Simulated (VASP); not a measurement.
Crystal: InSe.

```xyz
4
Lattice="2.0263 1.1699 8.5511 -2.0263 1.1699 8.5511 0.0000 -2.3398 8.5511" Properties=species:S:1:pos:R:3 pbc="T T T"
In    0.0000    0.0000   22.7954
In    0.0000    0.0000    0.0000
Se    0.0000    0.0000    4.4098
Se    0.0000    0.0000    9.8380
```

Base run:

* Program: VASP 6.6.1
* Functional: BLYP
* Dispersion: D4
* Potentials or basis: VASP PAW PBE potentials, release 64 (In_d, Se)
* Cutoff: 520 eV
* k mesh: 8 × 8 × 8
* Occupations: fermi-dirac, width 0.05 eV
* Spin: no spin polarisation

Its results: band gap on the k mesh 0.28 eV; pressure 0.2 GPa; largest force 0.317 eV/Å.

Problem. The run is repeated on the same cell with these changes: functional from BLYP to RPBE; dispersion from D4 to D3(BJ). What comes out?

Solution. Band gap on the k mesh 0.46 eV; pressure -5.9 GPa; largest force 0.233 eV/Å.

Several settings changed at once.

Caveats: the PAW data sets were made with another functional, which shifts forces and pressure a little; spin-orbit coupling is left out, which moves the levels of the heavy elements; the cell stands under tension (at least some runs); the dispersion term is far too large for a dense solid, which distorts pressure and volume (at least some runs).

A k mesh can miss the band edges.

Wall times with 4 atoms in the input: BLYP+D4 single point, 12 min; RPBE+D3(BJ) single point, 13 min. They ran on one MPI rank of AMD EPYC 9R45 (Zen 5). Launch command: `mpirun -np 1 vasp_std > vasp.out`. Each time covers all that its run computed. The hosts were shared with other jobs, which can slow a run.
